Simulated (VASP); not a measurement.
# BN: single point with LDA

BN:

```
CELL_PARAMETERS angstrom
7.46503 0.00000 0.00000
-3.73252 6.46491 0.00000
0.00000 0.00000 6.49548
ATOMIC_POSITIONS crystal
B 0.11120 0.22214 0.25000
B 0.22214 0.11120 0.75000
B 0.11120 0.55547 0.25000
B 0.22214 0.44453 0.75000
B 0.11120 0.88880 0.25000
B 0.22214 0.77786 0.75000
B 0.44453 0.22214 0.25000
B 0.55547 0.11120 0.75000
B 0.44453 0.55547 0.25000
B 0.55547 0.44453 0.75000
B 0.44453 0.88880 0.25000
B 0.55547 0.77786 0.75000
B 0.77786 0.22214 0.25000
B 0.88880 0.11120 0.75000
B 0.77786 0.55547 0.25000
B 0.88880 0.44453 0.75000
B 0.77786 0.88880 0.25000
B 0.88880 0.77786 0.75000
N 0.11141 0.22193 0.75000
N 0.22193 0.11141 0.25000
N 0.11141 0.55526 0.75000
N 0.22193 0.44474 0.25000
N 0.11141 0.88859 0.75000
N 0.22193 0.77807 0.25000
N 0.44474 0.22193 0.75000
N 0.55526 0.11141 0.25000
N 0.44474 0.55526 0.75000
N 0.55526 0.44474 0.25000
N 0.44474 0.88859 0.75000
N 0.55526 0.77807 0.25000
N 0.77807 0.22193 0.75000
N 0.88859 0.11141 0.25000
N 0.77807 0.55526 0.75000
N 0.88859 0.44474 0.25000
N 0.77807 0.88859 0.75000
N 0.88859 0.77807 0.25000
```

* Program: VASP 6.6.1
* Task: single point
* Functional: LDA
* Potentials or basis: VASP PAW LDA potentials, release 64 (B, N)
* Cutoff: 600 eV
* k mesh: 1 × 1 × 1, shifted
* Occupations: fermi-dirac, width 0.01 eV
* Spin: no spin polarisation
* Dipole correction: no
* Further INCAR settings: LREAL = Auto; ALGO = Normal; EDIFF = 1e-06; NBANDS = 96

```yaml
Pressure: 0.7 GPa
Largest_force: 0.214 eV/Å
Band_gap_on_the_k_mesh: 4.62 eV
```

Forces in eV/Å, atoms in the order of the input:
```
B   -0.183  0.106  0.000
B    0.183 -0.106  0.000
B   -0.183  0.106  0.000
B    0.183 -0.106  0.000
B   -0.183  0.106  0.000
B    0.183 -0.106  0.000
B   -0.183  0.106  0.000
B    0.183 -0.106  0.000
B   -0.183  0.106  0.000
B    0.183 -0.106  0.000
B   -0.183  0.106  0.000
B    0.183 -0.106  0.000
B   -0.183  0.106  0.000
B    0.183 -0.106  0.000
B   -0.183  0.106  0.000
B    0.183 -0.106  0.000
B   -0.183  0.106  0.000
B    0.183 -0.106  0.000
N   -0.185  0.107  0.000
N    0.185 -0.107  0.000
N   -0.185  0.107  0.000
N    0.185 -0.107  0.000
N   -0.185  0.107  0.000
N    0.185 -0.107  0.000
N   -0.185  0.107  0.000
N    0.185 -0.107  0.000
N   -0.185  0.107  0.000
N    0.185 -0.107  0.000
N   -0.185  0.107  0.000
N    0.185 -0.107  0.000
N   -0.185  0.107  0.000
N    0.185 -0.107  0.000
N   -0.185  0.107  0.000
N    0.185 -0.107  0.000
N   -0.185  0.107  0.000
N    0.185 -0.107  0.000
```

Stress tensor (GPa, compression positive):
```
 1.47 -0.55  0.00
-0.55  0.83  0.00
 0.00  0.00 -0.31
```

Levels at points of the mesh, in eV from the valence-band top:
```csv
k point,band 69,band 70,band 71,band 72,band 73,band 74,band 75,band 76
"(0.25, 0.25, 0.25)",-0.41,-0.33,-0.33,0.00,4.62,4.70,4.70,5.39
```

Wall time 110 s on 1 thread of Intel(R) Xeon(R) Processor (Emerald Rapids) (shared host), peak memory 0.34 GiB.

Caveat: a shifted mesh leaves out Γ, where band edges can lie. A k mesh can miss the band edges.
